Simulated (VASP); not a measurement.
# Te2Mo in VASP: single point with PBEsol

Aim: the single point of Te2Mo with PBEsol.

All numbers are computed with VASP 6.6.1; they aren't measurements. Logs are shortened: lines on timing, memory, paths and dates and some standing lists are left out, and cuts for length are marked.

## (1) The cell of the first run

The typed cell holds 12 atoms: a = 7.946 Å, b = 4.985 Å, c = 10.085 Å, α = 104.61°, β = 103.13°, γ = 51.15°.

## (2) Single point, PBEsol

INCAR

```
SYSTEM = Te2Mo
PREC     = Accurate       ! precision mode
ENCUT    = 500            ! plane-wave cutoff, eV
EDIFF    = 1E-6           ! SCF threshold, eV
ISMEAR   = -1             ! smearing method
SIGMA    = 0.05           ! smearing width, eV
LREAL    = .FALSE.        ! projectors in reciprocal space
LASPH    = .TRUE.         ! aspherical terms in the spheres
NELM     = 120            ! most SCF steps
ALGO     = Normal         ! electronic algorithm
ISIF     = 2              ! what is computed and relaxed
LWAVE    = .FALSE.        ! write WAVECAR
LCHARG   = .TRUE.         ! write CHGCAR
GGA      = PS             ! functional
LELF     = .TRUE.         ! ELF
LVHAR    = .TRUE.       
NBANDS   = 64             ! bands
GGA_COMPAT= .FALSE.
```

KPOINTS

```
Automatic mesh
0
G
  2 6 2
  0 0 0
```

POSCAR

```
Te2Mo
1.0
    7.4077213463     -2.8733685773      0.0839833379
    4.3190579099      2.4881296751      0.0202236305
   -2.7341969784     -0.4288047842      9.6974846715
Te Mo
8 4
Direct
    0.4841814466      0.7564460536      0.6249129585
    0.3241046550      0.8609931080      0.1067545499
    0.1728450851      0.4028950015      0.8923422375
    0.0137561758      0.1025898354      0.3759909770
    0.9837397249      0.8930909103      0.6239765862
    0.8246244270      0.5927050417      0.1076329214
    0.6733839809      0.1345794066      0.8932235609
    0.5132866335      0.2392693406      0.3750730387
    0.1897937853      0.5516825380      0.1825272640
    0.3081334523      0.7461841276      0.8170395736
    0.6893744175      0.2493820312      0.1829335136
    0.8076660715      0.4439228982      0.8174510845
```

Potentials or basis: VASP PAW PBE potentials, release 64 (Te, Mo_sv).

The run is started by

```console
> cat potpaw_PBE.64/Te/POTCAR potpaw_PBE.64/Mo_sv/POTCAR > POTCAR
> mpirun -np 1 vasp_std > vasp.out
```

OUTCAR:

```text
SYSTEM = Te2Mo
   PREC = Accurate
   ENCUT = 500
   EDIFF = 1E-6
   ISMEAR = -1
   LREAL = .FALSE.
   LASPH = .TRUE.
   NELM = 120
   ISIF = 2
   GGA = PS

 ion  position               nearest neighbor table
   1  0.484  0.756  0.625-  12 2.65  10 2.66   8 3.05   7 3.50   3 3.52   5 3.58   5 3.59   4 3.62

   2  0.324  0.861  0.107-   9 2.67  11 2.72  10 2.82   9 2.83   6 3.30   6 3.30   3 3.33   3 3.33
                             7 3.41   8 3.50   4 3.55
   3  0.173  0.403  0.892-  10 2.67  12 2.71   9 2.83  10 2.83   7 3.30   7 3.31   2 3.33   2 3.33
                             6 3.42   1 3.52   5 3.53
   4  0.014  0.103  0.376-   9 2.65  11 2.65   5 3.05   6 3.53   2 3.55   8 3.58   8 3.59   1 3.62

   5  0.984  0.893  0.624-  12 2.65  10 2.65   4 3.05   3 3.53   7 3.55   1 3.58   1 3.59   8 3.62

   6  0.825  0.593  0.108-  11 2.67   9 2.71  12 2.83  11 2.83   2 3.30   2 3.30   7 3.33   7 3.33
                             3 3.42   8 3.52   4 3.53
   7  0.673  0.135  0.893-  12 2.67  10 2.72  11 2.82  12 2.83   3 3.30   3 3.31   6 3.33   6 3.33
                             2 3.41   1 3.50   5 3.55
   8  0.513  0.239  0.375-   9 2.65  11 2.66   1 3.05   2 3.50   6 3.52   4 3.58   4 3.59   5 3.62

   9  0.190  0.552  0.183-   4 2.65   8 2.65   2 2.67   6 2.71   3 2.83   2 2.83  11 3.24  11 3.25

  10  0.308  0.746  0.817-   5 2.65   1 2.66   3 2.67   7 2.72   2 2.82   3 2.83  12 3.24  12 3.25

  11  0.689  0.249  0.183-   4 2.65   8 2.66   6 2.67   2 2.72   7 2.82   6 2.83   9 3.24   9 3.25

  12  0.808  0.444  0.817-   5 2.65   1 2.65   7 2.67   3 2.71   6 2.83   7 2.83  10 3.24  10 3.25

  LATTYP: Found a triclinic cell.
 ALAT       =    10.0846871847
 B/A-ratio  =     0.4942663964
 C/A-ratio  =     0.6135893553
 COS(alpha) =     0.0000422388
 COS(beta)  =     0.0885807549
 COS(gamma) =     0.2522504149

  Lattice vectors:

 A1 = (   2.7341969784,   0.4288047842,  -9.6974846715)
 A2 = (   4.3190579099,   2.4881296751,   0.0202236305)
 A3 = (   3.0886634364,  -5.3614982524,   0.0637597074)

Analysis of symmetry for initial positions (statically):
=====================================================================
 Subroutine PRICEL returns:
 Original cell was already a primitive cell.

 Routine SETGRP: Setting up the symmetry group for a
 triclinic supercell.

 Subroutine GETGRP returns: Found  1 space group operations
 (whereof  1 operations were pure point group operations)
 out of a pool of  2 trial point group operations.

The static configuration has the point symmetry C_1 .

Analysis of symmetry for dynamics (positions and initial velocities):
=====================================================================
 Subroutine PRICEL returns:
 Original cell was already a primitive cell.

 Routine SETGRP: Setting up the symmetry group for a
 triclinic supercell.

 Subroutine GETGRP returns: Found  1 space group operations
 (whereof  1 operations were pure point group operations)
 out of a pool of  2 trial point group operations.

The dynamic configuration has the point symmetry C_1 .

 Subroutine INISYM returns: Found  1 space group operations
 (whereof  1 operations are pure point group operations),
 and found     1 'primitive' translations

----------------------------------------------------------------------------------------

                                     Primitive cell

  volume of cell :     299.7250

  direct lattice vectors                    reciprocal lattice vectors
     7.407721346 -2.873368577  0.083983338     0.080531384 -0.139925896  0.016518487
     4.319057910  2.488129675  0.020223630     0.092846551  0.240440017  0.036809812
    -2.734196978 -0.428804784  9.697484671    -0.000891055  0.000710377  0.102899703

  length of vectors
     7.945919439  4.984521994 10.084687185     0.162288079  0.260359071  0.102906013

  position of ions in fractional coordinates (direct lattice)
     0.484181447  0.756446054  0.624912958
     0.324104655  0.860993108  0.106754550
     0.172845085  0.402895001  0.892342238
     0.013756176  0.102589835  0.375990977
     0.983739725  0.893090910  0.623976586
     0.824624427  0.592705042  0.107632921
     0.673383981  0.134579407  0.893223561
     0.513286634  0.239269341  0.375073039
     0.189793785  0.551682538  0.182527264
     0.308133452  0.746184128  0.817039574
     0.689374417  0.249382031  0.182933514
     0.807666072  0.443922898  0.817451085

  ion indices of the primitive-cell ions
   primitive index   ion index
                 1           1
                 2           2
                 3           3
                 4           4
                 5           5
                 6           6
                 7           7
                 8           8
                 9           9
                10          10
                11          11
                12          12

----------------------------------------------------------------------------------------

 KPOINTS: Automatic mesh

Automatic generation of k-mesh.
 Grid dimensions read from file:
 generate k-points for:    2    6    2

 Generating k-lattice:

  Cartesian coordinates                     Fractional coordinates (reciprocal lattice)
     0.040265692 -0.069962948  0.008259243     0.500000000 -0.000000000 -0.000000000
     0.015474425  0.040073336  0.006134969    -0.000000000  0.166666667 -0.000000000
    -0.000445527  0.000355189  0.051449852     0.000000000 -0.000000000  0.500000000

  Length of vectors
     0.081144039  0.043393179  0.051453007

  Shift w.r.t. Gamma in fractional coordinates (k-lattice)
     0.000000000  0.000000000  0.000000000

 Subroutine IBZKPT returns following result:
 ===========================================

 Found     16 irreducible k-points:

 Following reciprocal coordinates:
            Coordinates               Weight
  0.000000  0.000000  0.000000      1.000000
  0.500000 -0.000000 -0.000000      1.000000
 -0.000000  0.166667 -0.000000      2.000000
  0.500000  0.166667  0.000000      2.000000
 -0.000000  0.333333  0.000000      2.000000
  0.500000  0.333333 -0.000000      2.000000
[... 8 lines left out ...]
 -0.000000  0.500000  0.500000      1.000000
  0.500000  0.500000  0.500000      1.000000
   k-points           NKPTS =     16   k-points in BZ     NKDIM =     16   number of bands    NBANDS=     64
   number of dos      NEDOS =    301   number of ions     NIONS =     12
   total plane-waves  NPLWV = 172800
   dimension x,y,z NGX =    60 NGY =   36 NGZ =   80
   dimension x,y,z NGXF=   120 NGYF=   72 NGZF=  160
   ions per type =               8   4
   NGX,Y,Z   is equivalent  to a cutoff of  12.55, 12.01, 13.19 a.u.
   NGXF,Y,Z  is equivalent  to a cutoff of  25.11, 24.01, 26.38 a.u.
 SYSTEM =  Te2Mo
   PREC   = accura    normal or accurate (medium, high low for compatibility)
   ISTART =      0    job   : 0-new  1-cont  2-samecut
   ICHARG =      2    charge: 1-file 2-atom 10-const
   ISPIN  =      1    spin polarized calculation?
   LNONCOLLINEAR =      F non collinear calculations
   LSORBIT =      F    spin-orbit coupling
   LASPH  =      T    aspherical Exc in radial PAW
   ENCUT  =  500.0 eV  36.75 Ry    6.06 a.u.  14.49  9.09 18.39*2*pi/ulx,y,z
   NELM   =    120;   NELMIN=  2; NELMDL= -5     # of ELM steps
   EDIFF  = 0.1E-05   stopping-criterion for ELM
   LREAL  =      F    real-space projection
   EDIFFG = 0.1E-04   stopping-criterion for IOM
   NSW    =      0    number of steps for IOM
   IBRION =     -1    ionic relax: 0-MD 1-quasi-New 2-CG
   NFREE  =      0    steps in history (QN), initial steepest desc. (CG)
   ISIF   =      2    stress and relaxation
   ISYM   =      2    0-nonsym 1-usesym 2-fastsym
   POTIM  = 0.5000    time-step for ionic-motion
   TEBEG  =    0.0;   TEEND  =   0.0 temperature during run
   PSTRESS=    0.0 pullay stress
   NELECT =     104.0000    total number of electrons
   NUPDOWN=      -1.0000    fix difference up-down
   EMIN   =  10.00;   EMAX   =-10.00  energy-range for DOS
   EFERMI =   0.00;   METHOD = LEGACY
   ISMEAR =    -1;   SIGMA  =   0.05  broadening in eV -4-tet -1-fermi 0-gaus
   EFERMI_NEDOS =   21; number of points for ismear=-14 and -15
   IALGO  =     38    algorithm
   IMIX   =      4    mixing-type and parameters
     AMIX     =   0.40;   BMIX     =  1.00
     AMIX_MAG =   1.60;   BMIX_MAG =  1.00
  volume/ion in A,a.u.               =      24.98       168.55
  Fermi-wavevector in a.u.,A,eV,Ry     =   1.150390  2.173921 18.005898  1.323396
  Thomas-Fermi vector in A             =   2.287054
   LORBIT       =      0    0 simple, 1 ext, 2 COOP (PROOUT), +10 PAW based schemes
   GGA     = PS    functional components
   LHFCALC =     F    Hartree Fock is set to
   AEXX    =    0.0000 exact exchange contribution
   IVDW    =     0    specifies the selected vdW correction
   LEPSILON=     F    determine dielectric tensor
   LRPA    =     F    only Hartree local field effects (RPA)
 non-spin polarized calculation
  energy-cutoff  :      500.00
  volume of cell :      299.73
 maximum number of plane-waves:      7645
 NGX is ok and might be reduce to    60
   NGX = 29   NGY = 19   NGZ = 37

 number of electron     104.0000001 magnetization

 Free energy of the ion-electron system (eV)
  ---------------------------------------------------
  ext. energy  EPLUGINS =         0.00000000
  ---------------------------------------------------
  free energy    TOTEN  =       -74.91203681 eV

  energy without entropy =      -74.84114553  energy(sigma->0) =      -74.87659117

 E-fermi :   8.3077     XC(G=0): -10.5696

 val. band max:        8.2968498410   @ k =  -0.0000   0.3333   0.0000
 cond. band min:       8.3163575288   @ k =   0.5000   0.3333   0.5000
 fundamental gap:      0.0195076878
 Fermi energy:         8.3077159479

 k-point     1 :       0.0000    0.0000    0.0000
  band No.  band energies     occupation
      1     -52.4002      2.00000
      2     -52.3997      2.00000
      3     -52.3838      2.00000
      4     -52.3837      2.00000
      5     -26.6703      2.00000
      6     -26.6640      2.00000
[... 1061 lines left out ...]
     63      10.7912      0.00000
     64      10.9337      0.00000

------------------------ aborting loop because EDIFF is reached ----------------------------------------

  FORCE on cell =-STRESS in cart. coord.  units (eV):
  Direction    XX          YY          ZZ          XY          YZ          ZX
  --------------------------------------------------------------------------------------
  -------------------------------------------------------------------------------------
  Total        0.1216535      0.0858742      0.0927035      0.0191210      0.0058010      0.0070202
  in kB        0.6502977      0.4590400      0.4955458      0.1022110      0.0310092      0.0375264
  external PRESSURE =       0.5349612 kB  Pullay stress =       0.0000000 kB

 VOLUME and BASIS-vectors are now :
 -----------------------------------------------------------------------------
  energy-cutoff  :      500.00
  volume of cell :      299.73
      direct lattice vectors                 reciprocal lattice vectors
     7.407721346 -2.873368577  0.083983338     0.080531384 -0.139925896  0.016518487
     4.319057910  2.488129675  0.020223630     0.092846551  0.240440017  0.036809812
    -2.734196978 -0.428804784  9.697484671    -0.000891055  0.000710377  0.102899703

 POSITION                                       TOTAL-FORCE (eV/Angst)
 -----------------------------------------------------------------------------------
      5.14518      0.22294      6.11605         0.006234      0.006303     -0.001916
      5.82767      1.16521      1.07988         0.002718      0.004410     -0.002119
      0.58068      0.12317      8.67614         0.004404      0.002872      0.002357
     -0.48304      0.05450      3.64940         0.007962      0.001184      0.003319
      9.43851     -0.87208      6.15168        -0.008527     -0.001509     -0.003763
      8.37423     -0.94088      1.12501        -0.004302     -0.003250     -0.002356
      3.12725     -1.98305      8.72130        -0.002561     -0.004149      0.001961
      3.81018     -1.04036      3.68521        -0.006599     -0.006897      0.002119
      3.28962      0.74904      1.79715        -0.000644     -0.001923      0.006338
      3.27143      0.62087      7.96420        -0.004615      0.001785     -0.002642
      5.68361     -1.43877      1.83693         0.004432     -0.000760      0.003257
      5.66522     -1.56671      8.00403         0.001498      0.001933     -0.006557
 -----------------------------------------------------------------------------------
    total drift:                                0.000198      0.000239      0.000099

  FREE ENERGIE OF THE ION-ELECTRON SYSTEM (eV)
  ---------------------------------------------------
  free  energy   TOTEN  =       -74.9120368101 eV

  energy  without entropy=      -74.8411455284  energy(sigma->0) =      -74.87659117
```

It took 19 min on 1 thread of Oxide Virtual Turin-like, shared host; peak memory 0.51 GiB.

What came out:

```
Free energy            : -74.9120 eV
Pressure               : 0.1 GPa
Largest force          : 0.010 eV/Å
Band gap on the k mesh : zero (bands 52 and 53 overlap by 0.31 eV)
```

Forces in eV/Å, atoms in the order of the input:
```
Te   0.006  0.006 -0.002
Te   0.003  0.004 -0.002
Te   0.004  0.003  0.002
Te   0.008  0.001  0.003
Te  -0.009 -0.002 -0.004
Te  -0.004 -0.003 -0.002
Te  -0.003 -0.004  0.002
Te  -0.007 -0.007  0.002
Mo  -0.001 -0.002  0.006
Mo  -0.005  0.002 -0.003
Mo   0.004 -0.001  0.003
Mo   0.001  0.002 -0.007
```

Caveat: the k points lie up to 0.41 Å⁻¹ apart; the PAW data sets were made with another functional, which shifts forces and pressure a little; spin-orbit coupling is left out, which moves the levels of the heavy elements.
